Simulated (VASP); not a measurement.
Input of a VASP 6.6.1 run:

Contents of POSCAR:

```
Al24H2N24O
1.0
    9.3360000000      0.0000000000      0.0000000000
    0.0000000000      9.9640000000      0.0000000000
    0.0000000000      0.0000000000     19.0934280000
Al N O H
24 24 1 2
Direct
    0.1666670000      0.0000000000      0.1309350000
    0.0000000000      0.2500000000      0.1779860000
   -0.0000124100      0.0029539600      0.2775162800
    0.1687514800      0.2648219500      0.3076098300
    0.1666670000      0.5000000000      0.1309350000
    0.0000000000      0.7500000000      0.1779860000
    0.0000140500      0.5012479500      0.2782676300
    0.1670002700      0.7667848000      0.3068391700
    0.5000000000      0.0000000000      0.1309350000
    0.3333330000      0.2500000000      0.1779860000
    0.3326400600      0.0061480100      0.2766387800
    0.4999840900      0.2484744700      0.3239933500
    0.5000000000      0.5000000000      0.1309350000
    0.3333330000      0.7500000000      0.1779860000
    0.3291870800      0.5006886000      0.2746239400
    0.4999886400      0.7706168800      0.3050902000
    0.8333330000      0.0000000000      0.1309350000
    0.6666670000      0.2500000000      0.1779860000
    0.6673546400      0.0061467400      0.2766478300
    0.8312479900      0.2649235000      0.3076021500
    0.8333330000      0.5000000000      0.1309350000
    0.6666670000      0.7500000000      0.1779860000
    0.6707870500      0.5007116500      0.2746176000
    0.8330171800      0.7667178900      0.3068302700
    0.1666670000      0.1885000000      0.1309350000
    0.0000000000      0.4385000000      0.1779860000
   -0.0000220200      0.1921220400      0.2767723000
    0.1671967700      0.4422888000      0.3172046400
    0.1666670000      0.6885000000      0.1309350000
    0.0000000000      0.9385000000      0.1779860000
    0.0000280500      0.6907349800      0.2765153300
    0.1672427600      0.9431845600      0.3161260800
    0.5000000000      0.1885000000      0.1309350000
    0.3333330000      0.4385000000      0.1779860000
    0.3352356200      0.1945224500      0.2746501700
    0.5000128800      0.4403809100      0.3167832500
    0.5000000000      0.6885000000      0.1309350000
    0.3333330000      0.9385000000      0.1779860000
    0.3343031800      0.6897513800      0.2768043400
    0.4999752100      0.9460447200      0.3156879400
    0.8333330000      0.1885000000      0.1309350000
    0.6666670000      0.4385000000      0.1779860000
    0.6647844000      0.1945327000      0.2746768200
    0.8327851800      0.4423916000      0.3172125800
    0.8333330000      0.6885000000      0.1309350000
    0.6666670000      0.9385000000      0.1779860000
    0.6656761300      0.6897515400      0.2767951200
    0.8327626400      0.9431173600      0.3161050900
    0.4997961700      0.2182901800      0.4137673700
    0.4998670300      0.1244158300      0.4268804500
    0.4999953500      0.4701715700      0.3683109000
```

The input INCAR.step1:

```
PREC = Accurate
ENCUT = 520
EDIFF = 1E-5
ISMEAR = 0
SIGMA = 0.03
LREAL = Auto
LASPH = T
NELM = 120
ALGO = Normal
ISIF = 2
LWAVE = T
GGA = PE
NBANDS = 131
GGA_COMPAT = F
NELMDL = -8
```

Contents of INCAR.step2:

```
PREC = Accurate
ENCUT = 520
EDIFF = 1E-6
ISMEAR = 0
SIGMA = 0.03
LREAL = Auto
LASPH = T
NELM = 120
ALGO = Normal
ISIF = 2
LWAVE = F
LCHARG = T
GGA = PE
LHFCALC = T
HFSCREEN = 0.2079
PRECFOCK = Fast
IVDW = 12
VDW_S6 = 1.0
VDW_S8 = 2.31
VDW_A1 = 0.383
VDW_A2 = 5.685
LELF = T
LVHAR = T
ISTART = 1
NBANDS = 131
GGA_COMPAT = F
```

Contents of KPOINTS:

```
Automatic mesh
0
Gamma
  1 1 1
```

Potentials or basis: VASP PAW PBE potentials, release 64 (Al, N, O, H).

Command:

```sh
$ cat potpaw_PBE.64/Al/POTCAR potpaw_PBE.64/N/POTCAR potpaw_PBE.64/O/POTCAR potpaw_PBE.64/H/POTCAR > POTCAR
$ cp INCAR.step1 INCAR
$ mpirun -np 1 vasp_gam > vasp.out
$ cp INCAR.step2 INCAR
$ mpirun -np 1 vasp_gam > vasp.out
```

What does it give for the band gap on the k mesh?

2.49 eV.

Predict the largest force.

3.328 eV/Å.

Forces in eV/Å, atoms in the order of the input:
```
Al   0.000  1.665  2.854
Al   0.000 -1.293 -1.995
Al   0.001 -0.008  0.082
Al   0.000  0.124 -0.193
Al  -0.143  1.581  2.844
Al   0.001 -1.192 -2.040
Al   0.000 -0.015  0.081
Al  -0.006  0.127 -0.181
Al   0.000  1.772  2.817
Al   0.293 -1.445 -1.723
Al   0.010 -0.013  0.079
Al   0.000  0.005  0.027
Al   0.000  1.580  2.718
Al  -0.047 -1.110 -2.162
Al  -0.044 -0.017  0.074
Al   0.002  0.121 -0.158
Al   0.000  1.664  2.854
Al  -0.293 -1.446 -1.722
Al  -0.010 -0.015  0.080
Al   0.002  0.121 -0.192
Al   0.144  1.581  2.844
Al   0.047 -1.109 -2.162
Al   0.044 -0.017  0.074
Al   0.004  0.130 -0.181
N   -0.047 -0.535  0.940
N    0.000  0.255 -1.389
N    0.000  0.083  0.003
N    0.008 -0.159 -0.288
N    0.055 -0.653  1.035
N    0.000  0.164 -1.466
N    0.000  0.099  0.003
N   -0.003 -0.185 -0.272
N    0.000 -0.582  0.751
N    0.187  0.324 -1.360
N   -0.088  0.032  0.042
N   -0.004  0.072  0.061
N    0.000 -0.673  1.043
N   -0.014  0.100 -1.489
N    0.002  0.102 -0.017
N    0.005 -0.196 -0.271
N    0.047 -0.535  0.940
N   -0.186  0.323 -1.360
N    0.086  0.032  0.041
N   -0.004 -0.163 -0.289
N   -0.055 -0.653  1.036
N    0.013  0.101 -1.489
N   -0.002  0.104 -0.016
N   -0.001 -0.184 -0.270
O    0.001 -0.369 -0.243
H    0.000  0.414 -0.105
H    0.000 -0.111 -0.291
```

Caveat: the k points lie up to 0.67 Å⁻¹ apart; there is no dipole correction, which matters where the two faces differ; the PAW data sets were made with another functional, which shifts forces and pressure a little.

The HSE06+D3(BJ) single point behind this (51 atoms in its input) took 38 min on one MPI rank of Intel Xeon Platinum 8259CL (Skylake/Cascade Lake). The host was shared with other jobs.
